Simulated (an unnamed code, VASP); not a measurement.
# YTe in VASP and in the unnamed code

Contents of INCAR:

```
  ALGO = Normal
  EDIFF = 1E-6
  EDIFFG = -0.005
  ENCUT = 600
  GGA = PS
  IBRION = 2
  ISIF = 3
  ISMEAR = -1
  LASPH = T
  LCHARG = F
  LREAL = F
  LWAVE = F
  NELM = 60
  NSW = 70
  PREC = Accurate
  SIGMA = 0.05
```

KPOINTS

```
k-points
0
Gamma
  12 12 12
```

Contents of POSCAR:

```
YTe
1.0
    0.0000000000      3.0400000000      3.0400000000
    3.0400000000      0.0000000000      3.0400000000
    3.0400000000      3.0400000000      0.0000000000
Y Te
1 1
Direct
    0.5000000000      0.5000000000      0.5000000000
    0.0000000000      0.0000000000      0.0000000000
```

Input for the unnamed code:

```yaml
crystal:
  lattice:
    - [0.0, 3.04, 3.04]
    - [3.04, 0.0, 3.04]
    - [3.04, 3.04, 0.0]
  atoms:
    - { symbol: "Y", position: [0.5, 0.5, 0.5] }
    - { symbol: Te, position: [0.0, 0.0, 0.0] }
kpoints:
  mp_grid: { grid: [12, 12, 12] }
scf:
  occupations: { method: fermi_dirac, width: 0.05 }
hamiltonian:
  xc: pbesol
  pseudopotentials: { kind: paw }
output:
  forces: true
  stress: true
relax:
  f_tol: 0.005
  max_steps: 50
  cell: {}
```

Alike in both runs: task relaxation of cell and atoms; functional PBEsol; k mesh 12 × 12 × 12; occupations fermi-dirac, width 0.05 eV; no spin polarisation.

```csv
,VASP,unnamed code
version,VASP 6.6.1,unnamed code
potentials or method,"VASP PAW PBE potentials, release 64 (Y_sv, Te)","PAW with the unnamed code's default frozen-core files, scalar-relativistic"
plane-wave cutoff (eV),600,420
valence electrons in the cell,17,27
```

|  | VASP | unnamed code | unnamed code less VASP |
| --- | --- | --- | --- |
| relaxed volume (Å³/atom) | 28.11 | 28.09 | -0.018 |
| relaxed length of the cell vector where the two differ most in proportion (Å) | 4.300 | 4.299 | -0.0009 |

VASP's potentials were made for PBE, not for PBEsol. VASP's potentials hold 17 valence electrons a cell and the unnamed code's 27, so a difference there can come from the potentials and not from the codes.

Neither program's run includes spin-orbit coupling.

How long it took:

- unnamed code: 11 s of wall time on 1 thread of an Arm Neoverse V1, started by `dft run input.yaml --threads 1 --pin off --max-ram 2048MiB --backend cpu --events-out ev --progress --plain --runs-dir out`.

Each time is that of a single run on a host shared with other jobs, which can slow it. The unnamed code's time covers its whole relaxation, of 2 steps. The unnamed code was a development build. These times show the scale of the cost.
